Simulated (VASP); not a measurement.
# Li2C (I4/mmm) in VASP: notebook

The runs below take Li2C through single point, relaxation of cell and atoms, with PBE.

Program: VASP 6.6.1. These are calculated values, not measurements. Logs are shortened: lines on timing, memory, paths and dates and some standing lists are left out, and cuts for length are marked.

## Step 1: The cell of the first run

It takes space group I4/mmm (No. 139, tetragonal). The conventional cell has a = 2.691 Å, b = 2.691 Å, c = 7.414 Å, α = 90.00°, β = 90.00°, γ = 90.00°. Li (site symmetry 4mm) has 9 Li at 2.16 to 2.69 Å and 5 C at 2.19 to 2.63 Å within 2.9 Å. C (site symmetry 4/mmm) has 10 Li at 2.19 to 2.63 Å and 4 C at 2.69 Å within 2.9 Å.

## Step 2: Single point, PBE

File INCAR:

```
SYSTEM = Li2C
ALGO = Normal
EDIFF = 1E-6
ENCUT = 520
GGA = PE
ISIF = 2
ISMEAR = 0
LASPH = .True.
LCHARG = .False.
LREAL = .False.
LWAVE = .False.
NBANDS = 12
NELM = 60
PREC = Accurate
SIGMA = 0.1
```

File KPOINTS:

```
k-points
0
Gamma
  24 24 24
  0 0 0
```

File POSCAR:

```
Li2C
1.0
   -1.3454532102      1.3454532102      3.7068948718
    1.3454532102     -1.3454532102      3.7068948718
    1.3454532102      1.3454532102     -3.7068948718
Li C
2 1
Direct
    0.6459220033      0.6459220033      0.0000000000
    0.3540779967      0.3540779967      0.0000000000
    0.0000000000      0.0000000000      0.0000000000
```

Potentials or basis: VASP PAW PBE potentials, release 64 (Li_sv, C).

On the command line:

```
> cat potpaw_PBE.64/Li_sv/POTCAR potpaw_PBE.64/C/POTCAR > POTCAR
> mpirun -np 1 vasp_std > vasp.out
```

OUTCAR:

```text
SYSTEM = Li2C
   EDIFF = 1E-6
   ENCUT = 520
   GGA = PE
   ISIF = 2
   ISMEAR = 0
   LASPH = .True.
   LREAL = .False.
   NELM = 60
   PREC = Accurate

 ion  position               nearest neighbor table
   1  0.646  0.646  0.000-   2 2.16   3 2.19   3 2.19   3 2.19   3 2.19   2 2.45   2 2.45   2 2.45
                             2 2.45
   2  0.354  0.354  0.000-   1 2.16   3 2.19   3 2.19   3 2.19   3 2.19   1 2.45   1 2.45   1 2.45
                             1 2.45
   3  0.000  0.000  0.000-   1 2.19   1 2.19   1 2.19   2 2.19   1 2.19   2 2.19   2 2.19   2 2.19

  LATTYP: Found a body centered tetragonal cell.
 ALAT       =     2.6909064204
 C/A-ratio  =     2.7551273011

  Lattice vectors:

 A1 = (  -1.3454532102,   1.3454532102,   3.7068948718)
 A2 = (   1.3454532102,  -1.3454532102,   3.7068948718)
 A3 = (   1.3454532102,   1.3454532102,  -3.7068948718)

Analysis of symmetry for initial positions (statically):
=====================================================================
 Subroutine PRICEL returns:
 Original cell was already a primitive cell.

 Routine SETGRP: Setting up the symmetry group for a
 body centered tetragonal supercell.

 Subroutine GETGRP returns: Found 16 space group operations
 (whereof 16 operations were pure point group operations)
 out of a pool of 16 trial point group operations.

The static configuration has the point symmetry D_4h.

Analysis of symmetry for dynamics (positions and initial velocities):
=====================================================================
 Subroutine PRICEL returns:
 Original cell was already a primitive cell.

 Routine SETGRP: Setting up the symmetry group for a
 body centered tetragonal supercell.

 Subroutine GETGRP returns: Found 16 space group operations
 (whereof 16 operations were pure point group operations)
 out of a pool of 16 trial point group operations.

The dynamic configuration has the point symmetry D_4h.

 Subroutine INISYM returns: Found 16 space group operations
 (whereof 16 operations are pure point group operations),
 and found     1 'primitive' translations

----------------------------------------------------------------------------------------

                                     Primitive cell

  volume of cell :      26.8415

  direct lattice vectors                    reciprocal lattice vectors
    -1.345453210  1.345453210  3.706894872     0.000000000  0.371621990  0.134883782
     1.345453210 -1.345453210  3.706894872     0.371621990  0.000000000  0.134883782
     1.345453210  1.345453210 -3.706894872     0.371621990  0.371621990  0.000000000

  length of vectors
[... 100 lines left out ...]
   EFERMI_NEDOS =   21; number of points for ismear=-14 and -15
   IALGO  =     38    algorithm
   IMIX   =      4    mixing-type and parameters
     AMIX     =   0.40;   BMIX     =  1.00
     AMIX_MAG =   1.60;   BMIX_MAG =  1.00
  volume/ion in A,a.u.               =       8.95        60.38
  Fermi-wavevector in a.u.,A,eV,Ry     =   1.177983  2.226065 18.880041  1.387644
  Thomas-Fermi vector in A             =   2.314320
   LORBIT       =      0    0 simple, 1 ext, 2 COOP (PROOUT), +10 PAW based schemes
   GGA     = PE    functional components
   LHFCALC =     F    Hartree Fock is set to
   AEXX    =    0.0000 exact exchange contribution
   IVDW    =     0    specifies the selected vdW correction
   LEPSILON=     F    determine dielectric tensor
   LRPA    =     F    only Hartree local field effects (RPA)
 non-spin polarized calculation
 Gauss-broadening in eV      SIGMA  =   0.10
  energy-cutoff  :      520.00
  volume of cell :       26.84
 maximum number of plane-waves:       738
   NGX = 15   NGY = 15   NGZ = 15

 number of electron      10.0000000 magnetization

 number of electron       9.9999998 magnetization

 Free energy of the ion-electron system (eV)
  ---------------------------------------------------
  ext. energy  EPLUGINS =         0.00000000
  ---------------------------------------------------
  free energy    TOTEN  =       -10.81122108 eV

  energy without entropy =      -10.80737548  energy(sigma->0) =      -10.80929828

 E-fermi :   3.4398     XC(G=0):  -9.9444

 val. band max:        3.4372954323   @ k =  -0.4167   0.3333  -0.0000
 cond. band min:       3.4415371048   @ k =   0.2083   0.1250  -0.0000
 fundamental gap:      0.0042416725
 Fermi energy:         3.4398294586

 k-point     1 :       0.0000    0.0000    0.0000
  band No.  band energies     occupation
      1     -41.6375      2.00000
      2     -41.4135      2.00000
      3      -7.3905      2.00000
      4       2.3603      2.00000
      5       4.5011      0.00000
      6       5.8930      0.00000
      7       5.8930      0.00000
      8      15.1152      0.00000
      9      16.0379      0.00000
     10      16.0379      0.00000
     11      17.4965      0.00000
     12      19.4568      0.00000
[... 331 lines left out ...]
 k-point    24 :       0.4583    0.0417   -0.0000
  band No.  band energies     occupation
      1     -41.5431      2.00000
      2     -41.4497      2.00000
      3      -5.6171      2.00000
      4       0.0092      2.00000
      5       1.6172      2.00000
      6       6.7699      0.00000
      7       8.0243      0.00000
      8      11.1903      0.00000
      9      16.3516      0.00000
     10      17.5423      0.00000
     11      18.2003      0.00000
     12      18.8833      0.00000

 [... further k-points ...]

------------------------ aborting loop because EDIFF is reached ----------------------------------------

  FORCE on cell =-STRESS in cart. coord.  units (eV):
  Direction    XX          YY          ZZ          XY          YZ          ZX
  --------------------------------------------------------------------------------------
  -------------------------------------------------------------------------------------
  Total       -0.0129856     -0.0129856      0.0058830      0.0000000     -0.0000000      0.0000000
  in kB       -0.7751136     -0.7751136      0.3511566      0.0000000     -0.0000000      0.0000000
  external PRESSURE =      -0.3996902 kB  Pullay stress =       0.0000000 kB

 VOLUME and BASIS-vectors are now :
 -----------------------------------------------------------------------------
  energy-cutoff  :      520.00
  volume of cell :       26.84
      direct lattice vectors                 reciprocal lattice vectors
    -1.345453210  1.345453210  3.706894872     0.000000000  0.371621990  0.134883782
     1.345453210 -1.345453210  3.706894872     0.371621990  0.000000000  0.134883782
     1.345453210  1.345453210 -3.706894872     0.371621990  0.371621990  0.000000000

 POSITION                                       TOTAL-FORCE (eV/Angst)
 -----------------------------------------------------------------------------------
      0.00000      0.00000      4.78873         0.000000      0.000000      0.008752
      0.00000      0.00000      2.62506        -0.000000     -0.000000     -0.008752
      0.00000      0.00000      0.00000        -0.000000     -0.000000     -0.000000
 -----------------------------------------------------------------------------------
    total drift:                                0.000000      0.000000     -0.000000

  FREE ENERGIE OF THE ION-ELECTRON SYSTEM (eV)
  ---------------------------------------------------
  free  energy   TOTEN  =       -10.8112210790 eV

  energy  without entropy=      -10.8073754824  energy(sigma->0) =      -10.80929828
```

OSZICAR:

```text
N       E                     dE             d eps       ncg     rms          rms(c)
DAV:   1     0.319434732623E+02    0.31943E+02   -0.49650E+03 25576   0.899E+02
DAV:   2    -0.659190219704E+01   -0.38535E+02   -0.37308E+02 32216   0.179E+02
DAV:   3    -0.110278280318E+02   -0.44359E+01   -0.43946E+01 44980   0.453E+01
DAV:   4    -0.111250609673E+02   -0.97233E-01   -0.97152E-01 32080   0.694E+00
DAV:   5    -0.111259572414E+02   -0.89627E-03   -0.89623E-03 36188   0.562E-01    0.269E+00
DAV:   6    -0.108271004419E+02    0.29886E+00   -0.80731E-01 29548   0.331E+00    0.115E+00
DAV:   7    -0.108121279972E+02    0.14972E-01   -0.82249E-02 35068   0.146E+00    0.668E-01
DAV:   8    -0.108114113306E+02    0.71667E-03   -0.15668E-02 33132   0.840E-01    0.152E-01
DAV:   9    -0.108111789199E+02    0.23241E-03   -0.13792E-03 33888   0.209E-01    0.739E-02
DAV:  10    -0.108112186639E+02   -0.39744E-04   -0.10826E-04 30084   0.799E-02    0.860E-03
DAV:  11    -0.108112202316E+02   -0.15677E-05   -0.58935E-06 35044   0.204E-02    0.246E-03
DAV:  12    -0.108112212844E+02   -0.10528E-05   -0.48380E-07 21188   0.550E-03    0.582E-04
DAV:  13    -0.108112210790E+02    0.20540E-06   -0.44566E-08 16912   0.187E-03
   1 F= -.10811221E+02 E0= -.10809298E+02  d E =-.384560E-02
```

Run time: 5.5 min. Hardware: 1 thread of Intel Xeon Platinum 8259CL at 2.50GHz (Skylake/Cascade Lake), shared host; peak memory 0.41 GiB.

Results:

| Quantity | Value |
| --- | --- |
| Free energy | -10.8112 eV |
| Largest force | 0.009 eV/Å |
| Band gap on the k mesh | zero (bands 5 and 6 overlap by 3.44 eV) |

Forces on the atoms (eV/Å):
```
Li   0.000  0.000  0.009
Li   0.000  0.000 -0.009
C    0.000  0.000  0.000
```

Levels at points of the mesh, in eV from the Fermi level:
| k point | band 3 | band 4 | band 5 | band 6 | band 7 | band 8 |
| --- | --- | --- | --- | --- | --- | --- |
| (0.00, 0.00, 0.00) | -10.83 | -1.08 | 1.06 | 2.45 | 2.45 | 11.68 |
| (0.50, 0.00, 0.00) | -9.04 | -3.54 | -1.83 | 3.50 | 4.53 | 7.77 |
| (0.50, 0.50, 0.00) | -6.56 | -3.11 | -2.42 | 0.67 | 3.89 | 7.39 |
| (0.50, 0.50, 0.50) | -10.64 | -3.81 | 2.19 | 2.19 | 6.48 | 11.64 |

Caveat: the cutoff is under 1.25 times the usual one of these potentials, so pressure, stress and relaxed cells hold a basis-set (Pulay) error.

## Step 3: Relaxation of cell and atoms, PBE

This run uses another cell than the first one, of 8.89 Å³/atom.

File INCAR:

```
SYSTEM = Li2C
ALGO = Normal
EDIFF = 1E-7
EDIFFG = -0.01
ENCUT = 600
GGA = PE
IBRION = 2
ISIF = 3
ISMEAR = 0
LASPH = .TRUE.
LCHARG = .FALSE.
LREAL = .FALSE.
LWAVE = .FALSE.
NELM = 60
NSW = 100
PREC = Accurate
SIGMA = 0.1
```

File KPOINTS:

```
k-points
0
G
  24 24 24
  0 0 0
```

File POSCAR:

```
Li2C
1.0
   -1.3434613542      1.3434613542      3.6923736029
    1.3434613542     -1.3434613542      3.6923736029
    1.3434613542      1.3434613542     -3.6923736029
Li C
2 1
Direct
    0.6472485131      0.6472485131      0.0000000000
    0.3527514869      0.3527514869      0.0000000000
    0.0000000000      0.0000000000      0.0000000000
```

Potentials or basis: VASP PAW PBE potentials, release 64 (Li_sv, C).

On the command line:

```
> cat potpaw_PBE.64/Li_sv/POTCAR potpaw_PBE.64/C/POTCAR > POTCAR
> mpirun -np 1 vasp_std > vasp.out
```

Run time: 11 min. Hardware: 1 thread of Intel Xeon Platinum 8259CL at 2.50GHz (Skylake/Cascade Lake), shared host; peak memory 0.46 GiB.

Results (log left out):

```yaml
Free_energy: -10.8116 eV
Energy_gained_by_relaxing: 0.1 meV/atom
Ionic_steps: 3
Pressure_after_relaxing: 0.1 GPa
Largest_force_after_relaxing: 0.003 eV/Å
Band_gap_on_the_k_mesh: zero (bands 5 and 6 overlap by 3.45 eV)
```

Forces in eV/Å, atoms in the order of the input:
```
Li   0.000  0.000 -0.003
Li   0.000  0.000  0.003
C    0.000  0.000  0.000
```

The path:
| step | energy change (eV) | largest force (eV/Å) | pressure (GPa) | volume (Å³) |
| --- | --- | --- | --- | --- |
| 1 | 0.0000 | 0.0557 | -0.01 | 26.66 |
| 2 | -0.0003 | 0.0207 | 0.06 | 26.66 |
| 3 | -0.0003 | 0.0034 | 0.10 | 26.66 |

Final structure:
```yaml
crystal:
  lattice:
    - [-1.34457, 1.34457, 3.68605]
    - [1.34457, -1.34457, 3.68605]
    - [1.34457, 1.34457, -3.68605]
  atoms:
    - { symbol: Li, position: [0.64671, 0.64671, 0.00000] }
    - { symbol: Li, position: [0.35329, 0.35329, 0.00000] }
    - { symbol: C, position: [0.00000, 0.00000, 0.00000] }
```

Levels at points of the mesh, in eV from the Fermi level:
```
           k point  band 2  band 3  band 4  band 5  band 6  band 7  band 8  band 9
(0.00, 0.00, 0.00)  -44.84  -10.84   -1.07    1.15    2.46    2.46   11.69   12.58
(0.50, 0.00, 0.00)  -44.88   -9.04   -3.54   -1.83    3.51    4.58    7.86   12.97
(0.50, 0.50, 0.00)  -44.85   -6.56   -3.13   -2.42    0.66    3.87    7.39    8.13
(0.50, 0.50, 0.50)  -44.94  -10.65   -3.81    2.19    2.19    6.62   11.67   12.17
```

Caveat: the cutoff is under 1.25 times the usual one of these potentials, so pressure, stress and relaxed cells hold a basis-set (Pulay) error.
